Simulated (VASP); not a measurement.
Runs of VASP 6.6.1 on Tc3Ge. Symmetry: Fm-3m, No. 225, cubic system. Conventional cell: a = 6.114 Å, b = 6.114 Å, c = 6.114 Å, α = 90.00°, β = 90.00°, γ = 90.00°. Within 3.5 Å of Tc (site symmetry -43m) lie 10 Tc at 2.65 to 3.06 Å and 4 Ge at 2.65 Å. Within 3.5 Å of Tc (site symmetry m-3m) lie 8 Tc at 2.65 Å and 6 Ge at 3.06 Å. Ge (site symmetry m-3m) has 14 Tc at 2.65 to 3.06 Å within 3.5 Å. 

```tsv
k mesh	gap on the mesh (eV)	pressure (GPa)
4 × 4 × 4	none	-10.4
2 × 2 × 2	none	(a)
3 × 3 × 3	none	-12.3
8 × 8 × 8	none	-10.4
5 × 5 × 5	none	-10.0
```

Alike in all rows: task single point; level LDA; potentials or basis VASP PAW LDA potentials, release 64 (Tc_pv, Ge_d); no spin polarisation; cell as given; cutoff (eV) 500; smearing methfessel-paxton 0.05 eV.

Fill in the values left out.

(a) -6.8.

Caveats: some runs use coarse meshes; the cell stands under tension (at least some runs).

A k mesh can miss the band edges, and the runs leave out spin-orbit coupling on Ge, Tc.

A gap of «none» marks levels without a gap at the run's occupations.

Run times: 5 timed runs behind this (LDA single point; inputs of 4 atoms) took 11 to 61 s of wall time each (median 24 s), on one MPI rank of Intel Xeon 8259CL. Launch command: `mpirun -np 1 vasp_std > vasp.out`. The hosts were shared with other jobs.
